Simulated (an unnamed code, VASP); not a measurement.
La3In: VASP beside the unnamed code

```
CELL_PARAMETERS angstrom
5.18514 0.00000 0.00000
0.00000 5.18514 0.00000
0.00000 0.00000 5.18514
ATOMIC_POSITIONS crystal
La 0.00000 0.50000 0.50000
La 0.50000 0.00000 0.50000
La 0.50000 0.50000 0.00000
In 0.00000 0.00000 0.00000
```

Change from the starting cell: volume scaled by 1.06.

Alike in both runs: task single point; functional PBEsol; k mesh 7 × 7 × 7; occupations fermi-dirac, width 0.05 eV; no spin polarisation.

|  | VASP | unnamed code |
| --- | --- | --- |
| version | VASP 6.6.1 | unnamed code |
| potentials or method | VASP PAW PBE potentials, release 64 (La, In_d), cutoff 520 eV | all-electron LAPW, scalar-relativistic |

```tsv
	VASP	unnamed code	unnamed code less VASP
pressure (GPa)	-4.4	-4.3	+0.02
```

VASP's potentials were made for PBE, not for PBEsol. The unnamed code ran all-electron here, and VASP with PAW potentials.

Neither program's run includes spin-orbit coupling.

Time and hardware:

|  | VASP | unnamed code |
| --- | --- | --- |
| wall time | not given | 20 s |
| run on | 1 core | 1 thread |
| processor | Intel Xeon Platinum 8488C (Sapphire Rapids) | Intel Xeon 6975P-C (Granite Rapids) |
| launch command | `mpirun -np 1 vasp_std > vasp.out` | `dft run input.yaml --threads 1 --pin off --max-ram 4096MiB --backend cpu --events-out ev --progress --plain --runs-dir out` |

Each run was timed once on a host shared with other jobs, which can slow it. A time includes anything else that the run computed. The unnamed code was a development build.
